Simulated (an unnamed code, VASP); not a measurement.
## One calculation of Ba3Mo, two programs

```
CELL_PARAMETERS angstrom
4.97798 0.00000 0.00000
0.00000 4.97798 0.00000
0.00000 0.00000 4.92681
ATOMIC_POSITIONS crystal
Ba 0.00000 0.50000 0.50000
Ba 0.50000 0.00000 0.50000
Ba 0.50000 0.50000 0.00000
Mo 0.00000 0.00000 0.00000
```

Alike in both runs: task relaxation of cell and atoms; functional PBE; k mesh 4 × 4 × 4; occupations gaussian, width 0.1 eV; no spin polarisation.

|  | VASP | unnamed code |
| --- | --- | --- |
| version | VASP 6.6.1 | unnamed code |
| potentials or method | VASP PAW PBE potentials, release 64 (Ba_sv, Mo_sv), cutoff 600 eV | scalar-relativistic, plane waves, PAW |
| valence electrons in the cell | 44 | 44 |

```csv
,VASP,unnamed code,unnamed code less VASP
"gap on the k mesh at the Fermi level, each at its own relaxed structure (eV)",none,none,-
relaxed volume (Å³/atom),39.17,37.26,-1.906
relaxed cell length with the largest relative difference (Å),5.409,5.307,-0.1014
```

A gap of «none» marks a metal or a gap that the smearing closes.

Spin-orbit coupling is off throughout. Noted on VASP's run: the volume moved by over 15 %.

Cost of the runs:

- unnamed code: 15 s of wall time on 1 thread of an Arm Neoverse V2, started by `dft run input.yaml --threads 1 --pin off --max-ram 2560MiB --backend cpu --events-out ev --progress --plain --runs-dir out`.

Each time is that of a single run on a host shared with other jobs, which can slow it. The unnamed code's time covers its whole relaxation, of 4 steps. The unnamed code was a development build.
